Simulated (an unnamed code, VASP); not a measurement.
**CaSn2 in VASP and in the unnamed code**

```
CELL_PARAMETERS angstrom
-2.00545 2.00545 5.41435
2.00545 -2.00545 5.41435
2.00545 2.00545 -5.41435
ATOMIC_POSITIONS crystal
Ca 0.00000 0.00000 0.00000
Sn 0.68987 0.68987 0.00000
Sn 0.31013 0.31013 0.00000
```

Alike in both runs: functional PBE; k mesh 6 × 6 × 6; occupations gaussian, width 0.1 eV; no spin polarisation.

The unnamed code relaxed the structure, and its values are those at the end. VASP's run is a single point on that final structure, the one shown.

|  | VASP | unnamed code |
| --- | --- | --- |
| version | VASP 6.6.1 | unnamed code |
| potentials or method | VASP PAW PBE potentials, release 64 (Ca_sv, Sn_d) | scalar-relativistic, plane waves, PAW |
| plane-wave cutoff (eV) | 520 | 420 |
| valence electrons in the cell | 38 | 38 |

```tsv
	VASP	unnamed code	unnamed code less VASP
gap on the k mesh at the Fermi level (eV)	none	none	-
pressure (GPa)	0.1	0.1	0.00
```

A gap of «none» marks a metal or a gap that the smearing closes.

The k mesh is coarse, so the values compare programs but aren't converged.

Run times:

|  | VASP | unnamed code |
| --- | --- | --- |
| wall time | not given | 20 s |
| run on | 1 core | 1 thread |
| processor | Intel Xeon Platinum 8488C (Sapphire Rapids) | Arm Neoverse V2 |
| launch command | `mpirun -np 1 vasp_std > vasp.out` | `dft run input.yaml --threads 1 --pin off --max-ram 2560MiB --backend cpu --events-out ev --progress --plain --runs-dir out` |

Each run was timed once on a host shared with other jobs, which can slow it. The unnamed code's time covers its whole relaxation, of 6 steps. The unnamed code was a development build.
